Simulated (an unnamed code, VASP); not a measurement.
## BaIn3P3 in VASP and in the unnamed code

```
Ba In P
1.0
     5.66283    0.00000    0.00000
     0.00000    5.66283    0.00000
     0.00000    0.00000    5.66283
Ba In P
1 3 3
Direct
  0.50000 0.50000 0.50000
  0.50000 0.50000 0.00000
  0.00000 0.50000 0.50000
  0.50000 0.00000 0.50000
  0.50000 0.00000 0.00000
  0.00000 0.50000 0.00000
  0.00000 0.00000 0.50000
```

Change from the starting cell: species swapped into the La3GaBr3 type (Pm-3m, No. 221).

Alike in both runs: task relaxation of cell and atoms; functional PBE; k mesh 4 × 4 × 4; occupations gaussian, width 0.1 eV; no spin polarisation.

|  | VASP | unnamed code |
| --- | --- | --- |
| version | VASP 6.6.1 | unnamed code |
| potentials or method | VASP PAW PBE potentials, release 64 (Ba_sv, In_d, P), cutoff 600 eV | scalar-relativistic, plane waves, PAW |
| valence electrons in the cell | 64 | 64 |

|  | VASP | unnamed code | unnamed code less VASP |
| --- | --- | --- | --- |
| gap on the k mesh at the Fermi level, each at its own relaxed structure (eV) | none | none | - |
| relaxed volume (Å³/atom) | 31.61 | 31.42 | -0.192 |
| relaxed cell length with the largest relative difference (Å) | 6.048 | 6.036 | -0.0123 |

A gap of «none» marks a metal or a gap that the smearing closes.

Neither program's run includes spin-orbit coupling. Noted on VASP's run: the volume moved by over 15 %.

Run times:

- unnamed code: 15 s of wall time on 1 thread of an AMD EPYC 9R45 (Zen 5), started by `dft run input.yaml --threads 1 --pin off --max-ram 2048MiB --backend cpu --events-out ev --progress --plain --runs-dir out`.

Each time is that of a single run on a host shared with other jobs, which can slow it. The unnamed code's time covers its whole relaxation, of 6 steps. The unnamed code was a development build. These times show the scale of the cost.
